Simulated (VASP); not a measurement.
Write the native input for VASP 6.6.1 that does the following.

```yaml
Task: relaxation of cell and atoms
Functional: PBEsol
Potentials_or_basis: VASP PAW PBE potentials, release 64 (Os)
Cutoff: 600 eV
k_mesh: 17 × 17 × 17
Occupations: fermi-dirac, width 0.1 eV
Spin: no spin polarisation
Target_pressure: 350 GPa
Dipole_correction: no
Further_INCAR_settings: ALGO = Normal; EDIFF = 1e-07; IBRION = 2; EDIFFG = -0.005; NSW = 32; ISIF = 3
```

The structure of Os lies in POSCAR:

```
Os
1.0
    2.1853838048      0.0000000000      0.0000000000
    0.0000000000      2.1853838048      0.0000000000
    0.0000000000      0.0000000000      2.1853838048
Os
1
Direct
    0.0000000000      0.0000000000      0.0000000000
```

This isn't the form of Os at room conditions, which is hcp.

These files were run (other wordings do the same):

INCAR

```
PREC = Accurate ; ENCUT = 600
EDIFF = 1E-7 ; ISMEAR = -1
SIGMA = 0.1 ; LREAL = False
LASPH = True ; NELM = 120
ALGO = Normal ; ISIF = 3
LWAVE = False ; LCHARG = False
GGA = PS ; IBRION = 2
NSW = 32 ; EDIFFG = -0.005
PSTRESS = 3500.0 ; GGA_COMPAT = False
NELMIN = 4
```

KPOINTS

```
Automatic mesh
0
Gamma
  17 17 17
```

Potentials or basis: VASP PAW PBE potentials, release 64 (Os).

Launch:

```console
$ cat potpaw_PBE.64/Os/POTCAR > POTCAR
$ mpirun -np 1 vasp_std > vasp.out
```

Results of the run:

| Item | Value |
| --- | --- |
| Relaxed volume | 10.47 Å³/atom |
| Relaxed cell | a = 2.188 Å, b = 2.188 Å, c = 2.188 Å, α = 90.00°, β = 90.00°, γ = 90.00° |
| Space group after relaxing (to 0.1 Å) | Pm-3m (No. 221) |
| Energy change on relaxing (the run minimises the enthalpy) | -69.3 meV/atom |
| Ionic steps | 4 |
| Pressure after relaxing | 350.0 GPa |
| Band gap on the k mesh | zero (bands 4 and 5 overlap by 9.03 eV) |

Caveat: the cell is relaxed towards a set pressure, so the run minimises the enthalpy, not the energy; the PAW data sets were made with another functional, which shifts forces and pressure a little; spin-orbit coupling is left out, which moves the levels of the heavy elements.

It took 46 s on 1 thread of AMD EPYC (Zen 3) (shared host), peak memory 0.11 GiB.
